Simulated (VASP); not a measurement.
# MoS2 (v_ha.a) in VASP: single point with PBEsol+D4

Aim: the single point of MoS2 (v_ha.a) with PBEsol+D4.

Everything below comes from runs of VASP 6.6.1. Logs are shortened: lines on timing, memory, paths and dates and some standing lists are left out, and cuts for length are marked.

## (1) The cell of the first run

The cell holds a slab with vacuum, 3 atoms: a = 3.125 Å, b = 3.125 Å, c = 25.920 Å, α = 90.00°, β = 90.00°, γ = 120.00°.

## (2) Single point, PBEsol+D4

The input, INCAR:

```
SYSTEM = MoS2
PREC = Accurate ; ENCUT = 400
EDIFF = 1E-6 ; ISMEAR = 0
SIGMA = 0.04 ; LREAL = .FALSE.
LASPH = .TRUE. ; NELM = 120
ALGO = Normal ; ISIF = 2
LWAVE = .FALSE. ; LCHARG = .FALSE.
LDIPOL = .TRUE. ; IDIPOL = 3
DIPOL = 0.5 0.5 0.358 ; GGA = PS
IVDW = 13 ; NBANDS = 20
GGA_COMPAT = .FALSE. ; NELMDL = -8
```

The input, KPOINTS:

```
regular mesh
0
G
  12 12 1
  0 0 0
```

The input, POSCAR:

```
MoS2
1.0
    3.1251712072      0.0000000000      0.0000000000
   -1.5625856036      2.7064776566      0.0000000000
    0.0000000000      0.0000000000     25.9200000000
S Mo
2 1
Direct
    0.6666666667      0.3333333333      0.2981693843
    0.6666666667      0.3333333333      0.4185277380
    0.3333333333      0.6666666667      0.3584067557
```

Potentials or basis: VASP PAW PBE potentials, release 64 (S, Mo_sv).

Command:

```
$ cat potpaw_PBE.64/S/POTCAR potpaw_PBE.64/Mo_sv/POTCAR > POTCAR
$ mpirun -np 1 vasp_std > vasp.out
```

OUTCAR:

```text
SYSTEM = MoS2
   PREC = Accurate
   ENCUT = 400
   EDIFF = 1E-6
   ISMEAR = 0
   LREAL = .FALSE.
   LASPH = .TRUE.
   NELM = 120
   ISIF = 2
   GGA = PS
   IVDW = 13
   NELMDL = -8

 ion  position               nearest neighbor table
   1  0.667  0.333  0.298-   3 2.39   3 2.39   3 2.39
   2  0.667  0.333  0.419-   3 2.38   3 2.38   3 2.38
   3  0.333  0.667  0.358-   2 2.38   2 2.38   2 2.38   1 2.39   1 2.39   1 2.39

  LATTYP: Found a hexagonal cell.
 ALAT       =     3.1251712072
 C/A-ratio  =     8.2939456054

  Lattice vectors:

 A1 = (   3.1251712072,   0.0000000000,   0.0000000000)
 A2 = (  -1.5625856036,   2.7064776566,   0.0000000000)
 A3 = (   0.0000000000,   0.0000000000,  25.9200000000)

Analysis of symmetry for initial positions (statically):
=====================================================================
 Subroutine PRICEL returns:
 Original cell was already a primitive cell.

 Routine SETGRP: Setting up the symmetry group for a
 hexagonal supercell.

 Subroutine GETGRP returns: Found  6 space group operations
 (whereof  6 operations were pure point group operations)
 out of a pool of 24 trial point group operations.

The static configuration has the point symmetry C_3v.

Analysis of symmetry for dynamics (positions and initial velocities):
=====================================================================
 Subroutine PRICEL returns:
 Original cell was already a primitive cell.

 Routine SETGRP: Setting up the symmetry group for a
 hexagonal supercell.

 Subroutine GETGRP returns: Found  6 space group operations
 (whereof  6 operations were pure point group operations)
 out of a pool of 24 trial point group operations.

The dynamic configuration has the point symmetry C_3v.

 Subroutine INISYM returns: Found  6 space group operations
 (whereof  6 operations are pure point group operations),
 and found     1 'primitive' translations

----------------------------------------------------------------------------------------

                                     Primitive cell

  volume of cell :     219.2367

  direct lattice vectors                    reciprocal lattice vectors
     3.125171207  0.000000000  0.000000000     0.319982469  0.184741965  0.000000000
    -1.562585604  2.706477657  0.000000000     0.000000000  0.369483930  0.000000000
     0.000000000  0.000000000 25.920000000     0.000000000  0.000000000  0.038580247

  length of vectors
     3.125171207  3.125171207 25.920000000     0.369483930  0.369483930  0.038580247

  position of ions in fractional coordinates (direct lattice)
     0.666666667  0.333333333  0.298169384
     0.666666667  0.333333333  0.418527738
     0.333333333  0.666666667  0.358406756

  ion indices of the primitive-cell ions
   primitive index   ion index
                 1           1
                 2           2
                 3           3

----------------------------------------------------------------------------------------

 KPOINTS: regular mesh

Automatic generation of k-mesh.
 Grid dimensions read from file:
 generate k-points for:   12   12    1

 Generating k-lattice:

  Cartesian coordinates                     Fractional coordinates (reciprocal lattice)
     0.026665206  0.015395164  0.000000000     0.083333333  0.000000000  0.000000000
     0.000000000  0.030790327  0.000000000     0.000000000  0.083333333  0.000000000
     0.000000000  0.000000000  0.038580247     0.000000000  0.000000000  1.000000000

  Length of vectors
     0.030790327  0.030790327  0.038580247

  Shift w.r.t. Gamma in fractional coordinates (k-lattice)
     0.000000000  0.000000000  0.000000000

 Subroutine IBZKPT returns following result:
 ===========================================

 Found     19 irreducible k-points:

 Following reciprocal coordinates:
            Coordinates               Weight
  0.000000  0.000000  0.000000      1.000000
  0.083333 -0.000000  0.000000      6.000000
  0.166667 -0.000000  0.000000      6.000000
  0.250000 -0.000000  0.000000      6.000000
  0.333333 -0.000000  0.000000      6.000000
  0.416667 -0.000000  0.000000      6.000000
[... 11 lines left out ...]
  0.333333  0.250000  0.000000     12.000000
  0.333333  0.333333  0.000000      2.000000
   k-points           NKPTS =     19   k-points in BZ     NKDIM =     19   number of bands    NBANDS=     20
   number of dos      NEDOS =    301   number of ions     NIONS =      3
   total plane-waves  NPLWV =  72000
   dimension x,y,z NGX =    20 NGY =   20 NGZ =  180
   dimension x,y,z NGXF=    40 NGYF=   40 NGZF=  360
   ions per type =               2   1
   NGX,Y,Z   is equivalent  to a cutoff of  10.64, 10.64, 11.54 a.u.
   NGXF,Y,Z  is equivalent  to a cutoff of  21.28, 21.28, 23.09 a.u.
 SYSTEM =  MoS2
   PREC   = accura    normal or accurate (medium, high low for compatibility)
   ISTART =      0    job   : 0-new  1-cont  2-samecut
   ICHARG =      2    charge: 1-file 2-atom 10-const
   ISPIN  =      1    spin polarized calculation?
   LNONCOLLINEAR =      F non collinear calculations
   LSORBIT =      F    spin-orbit coupling
   LASPH  =      T    aspherical Exc in radial PAW
   ENCUT  =  400.0 eV  29.40 Ry    5.42 a.u.   5.10  5.10 42.27*2*pi/ulx,y,z
   NELM   =    120;   NELMIN=  2; NELMDL= -8     # of ELM steps
   EDIFF  = 0.1E-05   stopping-criterion for ELM
   LREAL  =      F    real-space projection
   EDIFFG = 0.1E-04   stopping-criterion for IOM
   NSW    =      0    number of steps for IOM
   IBRION =     -1    ionic relax: 0-MD 1-quasi-New 2-CG
   NFREE  =      0    steps in history (QN), initial steepest desc. (CG)
   ISIF   =      2    stress and relaxation
   ISYM   =      2    0-nonsym 1-usesym 2-fastsym
   POTIM  = 0.5000    time-step for ionic-motion
   TEBEG  =    0.0;   TEEND  =   0.0 temperature during run
   PSTRESS=    0.0 pullay stress
   NELECT =      26.0000    total number of electrons
   NUPDOWN=      -1.0000    fix difference up-down
   EMIN   =  10.00;   EMAX   =-10.00  energy-range for DOS
   EFERMI =   0.00;   METHOD = LEGACY
   ISMEAR =     0;   SIGMA  =   0.04  broadening in eV -4-tet -1-fermi 0-gaus
   EFERMI_NEDOS =   21; number of points for ismear=-14 and -15
   IALGO  =     38    algorithm
   IMIX   =      4    mixing-type and parameters
     AMIX     =   0.40;   BMIX     =  1.00
     AMIX_MAG =   1.60;   BMIX_MAG =  1.00
  volume/ion in A,a.u.               =      73.08       493.16
  Fermi-wavevector in a.u.,A,eV,Ry     =   0.804319  1.519942  8.801999  0.646929
  Thomas-Fermi vector in A             =   1.912353
   LORBIT       =      0    0 simple, 1 ext, 2 COOP (PROOUT), +10 PAW based schemes
   GGA     = PS    functional components
   LHFCALC =     F    Hartree Fock is set to
   AEXX    =    0.0000 exact exchange contribution
   IVDW    =    13    specifies the selected vdW correction
   LEPSILON=     F    determine dielectric tensor
   LRPA    =     F    only Hartree local field effects (RPA)
 non-spin polarized calculation
 Gauss-broadening in eV      SIGMA  =   0.04
  energy-cutoff  :      400.00
  volume of cell :      219.24
 maximum number of plane-waves:      4011
   NGX = 11   NGY = 11   NGZ = 85

 dipolmoment           0.000000      0.000000     -0.000002 electrons x Angstroem

 number of electron      26.0000005 magnetization

 dipolmoment           0.000000      0.000000      0.000118 electrons x Angstroem

 Free energy of the ion-electron system (eV)
  ---------------------------------------------------
  ext. energy  EPLUGINS =         0.00000000
  ---------------------------------------------------
  free energy    TOTEN  =       -23.42022421 eV

  energy without entropy =      -23.42022421  energy(sigma->0) =      -23.42022421

 E-fermi :  -2.4953     XC(G=0):  -3.0156

 val. band max:       -2.8299604820   @ k =   0.3333   0.3333   0.0000
 cond. band min:      -0.9649277579   @ k =   0.3333   0.3333   0.0000
 fundamental gap:      1.8650327240
 Fermi energy:        -2.4952580253

 k-point     1 :       0.0000    0.0000    0.0000
  band No.  band energies     occupation
      1     -63.5105      2.00000
      2     -37.7384      2.00000
      3     -37.4537      2.00000
      4     -37.4537      2.00000
      5     -17.1107      2.00000
      6     -15.7438      2.00000
[... 12 lines left out ...]
     19       2.8011      0.00000
     20       3.2369      0.00000

 k-point     2 :       0.0833   -0.0000    0.0000
  band No.  band energies     occupation
      1     -63.5072      2.00000
      2     -37.7323      2.00000
      3     -37.4851      2.00000
      4     -37.4608      2.00000
      5     -16.9986      2.00000
      6     -15.6977      2.00000
[... 12 lines left out ...]
     19       2.9424      0.00000
     20       3.3961      0.00000

 k-point     3 :       0.1667   -0.0000    0.0000
  band No.  band energies     occupation
      1     -63.4983      2.00000
      2     -37.7152      2.00000
      3     -37.5704      2.00000
      4     -37.4801      2.00000
      5     -16.6790      2.00000
      6     -15.5667      2.00000
[... 12 lines left out ...]
     19       3.3555      0.00000
     20       3.8244      0.00000

 k-point     4 :       0.2500   -0.0000    0.0000
  band No.  band energies     occupation
      1     -63.4862      2.00000
      2     -37.6918      2.00000
      3     -37.6853      2.00000
      4     -37.5064      2.00000
      5     -16.2038      2.00000
      6     -15.3735      2.00000
[... 314 lines left out ...]
 k-point    18 :       0.3333    0.2500    0.0000
  band No.  band energies     occupation
      1     -63.4574      2.00000
      2     -37.8310      2.00000
      3     -37.6915      2.00000
      4     -37.6362      2.00000
      5     -14.8112      2.00000
      6     -14.7799      2.00000
[... 12 lines left out ...]
     19       5.4897      0.00000
     20       6.5629      0.00000

 k-point    19 :       0.3333    0.3333    0.0000
  band No.  band energies     occupation
      1     -63.4557      2.00000
      2     -37.7967      2.00000
      3     -37.7449      2.00000
      4     -37.6330      2.00000
      5     -14.7336      2.00000
      6     -14.7202      2.00000
[... 12 lines left out ...]
     19       4.8034      0.00000
     20       6.8545      0.00000

------------------------ aborting loop because EDIFF is reached ----------------------------------------

 vacuum level on the upper side and lower side of the slab       (xc-potential included)        -0.007        -0.009

  DFT-D4 for vdW energy calculation

  Edisp (eV):   -0.51455

  FORCE on cell =-STRESS in cart. coord.  units (eV):
  Direction    XX          YY          ZZ          XY          YZ          ZX
  --------------------------------------------------------------------------------------
  -------------------------------------------------------------------------------------
  Total      -0.05736    -0.05736    -0.01481     0.00000     0.00000     0.00000
  in kB      -0.41918    -0.41918    -0.10825     0.00000     0.00000     0.00000
  external pressure =       -0.32 kB  Pullay stress =        0.00 kB

 VOLUME and BASIS-vectors are now :
 -----------------------------------------------------------------------------
  energy-cutoff  :      400.00
  volume of cell :      219.24
      direct lattice vectors                 reciprocal lattice vectors
     3.125171207  0.000000000  0.000000000     0.319982469  0.184741965  0.000000000
    -1.562585604  2.706477657  0.000000000     0.000000000  0.369483930  0.000000000
     0.000000000  0.000000000 25.920000000     0.000000000  0.000000000  0.038580247

 POSITION                                       TOTAL-FORCE (eV/Angst)
 -----------------------------------------------------------------------------------
      1.56259      0.90216      7.72855        -0.000000     -0.000000     -0.004558
      1.56259      0.90216     10.84824        -0.000000     -0.000000      0.052956
     -0.00000      1.80432      9.28990         0.000000      0.000000     -0.048398
 -----------------------------------------------------------------------------------
    total drift:                                0.000001     -0.000001     -0.000012

  FREE ENERGIE OF THE ION-ELECTRON SYSTEM (eV)
  ---------------------------------------------------
  free  energy   TOTEN  =       -23.9347790482 eV

  energy  without entropy=      -23.9347790482  energy(sigma->0) =      -23.93477905

 vacuum level on the upper side and lower side of the slab         3.084         3.082
```

It took 98 s on 1 thread of Intel Xeon 6975P-C, shared host; peak memory 0.27 GiB.

What came out:

```yaml
Free_energy: -23.9348 eV
Largest_force: 0.053 eV/Å
Band_gap_on_the_k_mesh: 1.87 eV, direct
Dispersion_energy_per_atom: -0.172 eV
```

Forces on the atoms (eV/Å):
```
S    0.000  0.000 -0.005
S    0.000  0.000  0.053
Mo   0.000  0.000 -0.048
```

Caveat: the PAW data sets were made with another functional, which shifts forces and pressure a little.
